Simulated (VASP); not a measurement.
# MgN2O in VASP: a series of runs, part 2 of 2

VASP 6.6.1. Earlier steps stand in the parts before.

### 3 Single point, PBE+D3(BJ)

Input file INCAR:

```
SYSTEM = MgN2O
PREC = Accurate
ENCUT = 520
EDIFF = 1E-6
ISMEAR = 0
SIGMA = 0.05
LREAL = .False.
LASPH = .True.
NELM = 120
ALGO = Normal
ISIF = 2
LWAVE = .False.
LCHARG = .False.
LDIPOL = .True.
IDIPOL = 3
DIPOL = 0.5 0.5 0.310
GGA = PE
IVDW = 12
NBANDS = 17
GGA_COMPAT = .False.
NELMDL = -8
```

Input file KPOINTS:

```
regular mesh
0
Gamma
  9 9 1
  0 0 0
```

Input file POSCAR:

```
MgN2O
1.0
    3.2945171183      0.0000000000      0.0000000000
   -1.6472585592      2.8531355176      0.0000000000
    0.0000000000      0.0000000000     18.8000000000
Mg O N
1 1 2
Direct
    0.3333333333      0.6666666667      0.2127659574
    0.6666666667      0.3333333333      0.2127659574
    0.5000000000      1.3333333333      0.3776595745
    0.5000000000      1.3333333333      0.4361702128
```

Potentials or basis: VASP PAW PBE potentials, release 64 (Mg, O, N).

Started as:

```console
cat potpaw_PBE.64/Mg/POTCAR potpaw_PBE.64/O/POTCAR potpaw_PBE.64/N/POTCAR > POTCAR
mpirun -np 1 vasp_std > vasp.out
```

OUTCAR:

```text
SYSTEM = MgN2O
   PREC = Accurate
   ENCUT = 520
   EDIFF = 1E-6
   ISMEAR = 0
   LREAL = .False.
   LASPH = .True.
   NELM = 120
   ISIF = 2
   GGA = PE
   IVDW = 12
   NELMDL = -8
 IVDW          = 12

 ion  position               nearest neighbor table
   1  0.333  0.667  0.213-   2 1.90   2 1.90   2 1.90
   2  0.667  0.333  0.213-   1 1.90   1 1.90   1 1.90
   3  0.500  0.333  0.378-   4 1.10
   4  0.500  0.333  0.436-   3 1.10

  LATTYP: Found a hexagonal cell.
 ALAT       =     3.2945171183
 C/A-ratio  =     5.7064508469

[... 688 lines left out ...]
  --------------------------------------------------------------------------------------
  -------------------------------------------------------------------------------------
  Total       0.26017     0.21555     2.62377     0.00577     0.01509    -0.15459
  in kB       2.35881     1.95432    23.78838     0.05236     0.13678    -1.40159
  external pressure =        9.37 kB  Pullay stress =        0.00 kB

 VOLUME and BASIS-vectors are now :
 -----------------------------------------------------------------------------
  energy-cutoff  :      520.00
  volume of cell :      176.71
      direct lattice vectors                 reciprocal lattice vectors
     3.294517118  0.000000000  0.000000000     0.303534620  0.175245794  0.000000000
    -1.647258559  2.853135518  0.000000000     0.000000000  0.350491589  0.000000000
     0.000000000  0.000000000 18.800000000     0.000000000  0.000000000  0.053191489

 POSITION                                       TOTAL-FORCE (eV/Angst)
 -----------------------------------------------------------------------------------
     -0.00000      1.90209      4.00000         0.005781     -0.006249     -0.073034
      1.64726      0.95105      4.00000         0.059224     -0.000231     -0.057912
      1.09817      0.95105      7.10000        -0.107576      0.011083     -1.988572
      1.09817      0.95105      8.20000         0.042571     -0.004602      2.119519
 -----------------------------------------------------------------------------------
    total drift:                                0.000079     -0.000031      0.000037

  FREE ENERGIE OF THE ION-ELECTRON SYSTEM (eV)
  ---------------------------------------------------
  free  energy   TOTEN  =       -27.8188484022 eV

  energy  without entropy=      -27.8188484022  energy(sigma->0) =      -27.81884840

 vacuum level on the upper side and lower side of the slab         1.769         1.848
```

stdout:

```text
POSCAR found type information on POSCAR MgO N
 POSCAR found :  3 types and       4 ions
 scaLAPACK will be used
 LDA part: xc-table for (Slater+PW92), standard interpolation
 POSCAR, INCAR and KPOINTS ok, starting setup
 FFT: planning ... GRIDC
 FFT: planning ... GRID_SOFT
 FFT: planning ... GRID
 WAVECAR not read
 entering main loop
```

Run time: 4.8 min. Hardware: 1 thread of Intel Xeon 8481C, shared host; peak memory 0.4 GiB.

Results:

```
Free energy                : -27.8188 eV
Largest force              : 2.120 eV/Å
Band gap on the k mesh     : 2.04 eV (least direct gap 2.14 eV)
Dispersion energy per atom : -0.085 eV
```

Forces on the atoms (eV/Å):
```
Mg   0.006 -0.006 -0.073
O    0.059  0.000 -0.058
N   -0.108  0.011 -1.989
N    0.043 -0.005  2.120
```

Caveat: the standard files for N, O and F lose accuracy on very short bonds.

### 4 Single point, PBE+D3(BJ)

Input file INCAR:

```
  PREC = Accurate
  ENCUT = 520
  EDIFF = 1E-6
  ISMEAR = 0
  SIGMA = 0.05
  LREAL = F
  LASPH = T
  NELM = 120
  ALGO = Normal
  ISIF = 2
  LWAVE = F
  LCHARG = F
  LDIPOL = T
  IDIPOL = 3
  DIPOL = 0.5 0.5 0.310
  GGA = PE
  IVDW = 12
  NBANDS = 17
  GGA_COMPAT = F
  NELMDL = -8
```

Input file KPOINTS:

```
regular mesh
0
Gamma
  9 9 1
```

POSCAR, as its differences from that of step 3:

```diff
@@ -10,3 +10,3 @@
     0.6666666667      0.3333333333      0.2127659574
-    0.5000000000      1.3333333333      0.3776595745
-    0.5000000000      1.3333333333      0.4361702128
+    0.3333333333      1.0000000000      0.3776595745
+    0.3333333333      1.0000000000      0.4361702128
```

Started as:

```console
cat potpaw_PBE.64/Mg/POTCAR potpaw_PBE.64/O/POTCAR potpaw_PBE.64/N/POTCAR > POTCAR
mpirun -np 1 vasp_std > vasp.out
```

Run time: 3 min. Hardware: 1 thread of Intel Xeon 8481C, shared host; peak memory 0.4 GiB.

It converged, with:

- Free energy: -27.8574 eV
- Largest force: 2.104 eV/Å
- Band gap on the k mesh: 2.12 eV (least direct gap 2.20 eV)
- Dispersion energy per atom: -0.085 eV

Forces in eV/Å, atoms in the order of the input:
```
Mg  -0.013  0.016  0.002
O    0.028  0.048 -0.029
N   -0.023 -0.105 -2.077
N    0.008  0.042  2.104
```

Levels at points of the mesh, in eV from the valence-band top:
| k point | band 5 | band 6 | band 7 | band 8 | band 9 | band 10 | band 11 | band 12 | band 13 | band 14 |
| --- | --- | --- | --- | --- | --- | --- | --- | --- | --- | --- |
| (0.00, 0.00, 0.00) | -6.03 | -5.69 | -0.86 | -0.33 | -0.32 | 3.73 | 3.90 | 3.92 | 5.27 | 5.67 |

Caveat: the standard files for N, O and F lose accuracy on very short bonds.

### 5 Single point, PBE+D3(BJ)

Input file INCAR:

```
SYSTEM = MgN2O
PREC = Accurate ; ENCUT = 520
EDIFF = 1E-6 ; ISMEAR = 0
SIGMA = 0.05 ; LREAL = .False.
LASPH = .True. ; NELM = 120
ALGO = Normal ; ISIF = 2
LWAVE = .False. ; LCHARG = .False.
LDIPOL = .True. ; IDIPOL = 3
DIPOL = 0.5 0.5 0.310 ; GGA = PE
IVDW = 12 ; NBANDS = 17
GGA_COMPAT = .False. ; NELMDL = -8
```

Input file KPOINTS:

```
Automatic mesh
0
Gamma
  9 9 1
  0 0 0
```

POSCAR, as its differences from that of step 4:

```diff
@@ -10,3 +10,3 @@
     0.6666666667      0.3333333333      0.2127659574
-    0.3333333333      1.0000000000      0.3776595745
-    0.3333333333      1.0000000000      0.4361702128
+    0.3333333333      0.8333333333      0.3776595745
+    0.3333333333      0.8333333333      0.4361702128
```

Started as:

```console
cat potpaw_PBE.64/Mg/POTCAR potpaw_PBE.64/O/POTCAR potpaw_PBE.64/N/POTCAR > POTCAR
mpirun -np 1 vasp_std > vasp.out
```

Wall time 2.1 min (1 thread of Intel Xeon 8481C, shared host); peak memory 0.4 GiB.

Results (log left out):

```
Free energy                : -27.8862 eV
Largest force              : 2.126 eV/Å
Band gap on the k mesh     : 2.13 eV (least direct gap 2.21 eV)
Dispersion energy per atom : -0.085 eV
```

Forces in eV/Å, atoms in the order of the input:
```
Mg  -0.012  0.018  0.062
O    0.000  0.031 -0.017
N    0.019 -0.080 -2.125
N   -0.008  0.032  2.080
```

Levels at points of the mesh, in eV from the valence-band top:
```csv
k point,band 7,band 8,band 9,band 10,band 11,band 12
"(0.00, 0.00, 0.00)",-0.85,-0.31,-0.31,3.76,3.88,3.89
```

Caveat: the standard files for N, O and F lose accuracy on very short bonds.

### 6 The runs side by side

| cell | gap on the mesh (eV) | largest force (eV/Å) |
| --- | --- | --- |
| as given, atomic positions A | 2.21 | 2.11 |
| as given, atomic positions B | 2.04 | 2.12 |
| as given, atomic positions C | 2.12 | 2.10 |
| as given, atomic positions D | 2.13 | 2.13 |

Alike in all rows: task single point; level PBE+D3(BJ); potentials or basis VASP PAW PBE potentials, release 64 (Mg, O, N); no spin polarisation; k mesh 9 × 9 × 1; cutoff (eV) 520; smearing gaussian 0.05 eV.

Caveats: the standard files for N, O and F lose accuracy on very short bonds.

Absolute energies hang on the potentials; compare differences alone.
